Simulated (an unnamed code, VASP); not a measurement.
# One calculation of AlNi3, two programs

```xyz
4
Lattice="3.5231 0.0000 0.0000 0.0000 3.5231 0.0000 0.0000 0.0000 3.5231" Properties=species:S:1:pos:R:3 pbc="T T T"
Ni    1.7615    1.7615    0.0000
Ni    1.7615    0.0000    1.7615
Ni    0.0000    1.7615    1.7615
Al    0.0000    0.0000    0.0000
```

Alike in both runs: functional PBEsol-based screened hybrid with a share of 0.25 of exact exchange and HFSCREEN = 0.207; k mesh 4 × 4 × 4; occupations fermi-dirac, width 0.05 eV; collinear spin.

|  | VASP | unnamed code |
| --- | --- | --- |
| version | VASP 6.6.1 | unnamed code |
| potentials or method | VASP PAW PBE potentials, release 64 (Ni, Al) | unnamed-code PAW |
| plane-wave cutoff (eV) | 520 | 420 |
| valence electrons in the cell | 33 | 57 |
| task | single point | band structure |

```tsv
	VASP	unnamed code	unnamed code less VASP
gap on the k mesh at the Fermi level (eV)	none	none	-
pressure (GPa)	-5.8	-6.2	-0.36
net moment per atom (μB)	0.00	0.00	0.000
```

VASP's potentials were made for PBE, not for PBEsol-based screened hybrid. A gap of «none» marks a metal or a gap that the smearing closes. VASP's potentials hold 33 valence electrons a cell and the unnamed code's 57, so a difference there can come from the potentials and not from the codes.

The k mesh is coarse, so the values compare programs but aren't converged. Noted on the unnamed code's run: the magnetic or orbital state may not be the lowest.

Time and hardware:

- unnamed code: 165 s of wall time on 2 threads of an Intel Xeon Platinum 8488C (Sapphire Rapids), started by `dft run input.yaml --threads 2 --pin off --max-ram 5632MiB --backend cpu --events-out ev --progress --plain --runs-dir out`.

Each time is that of a single run on a host shared with other jobs, which can slow it. A run may also have computed things that aren't shown. The unnamed code was a development build. These times show the scale of the cost.
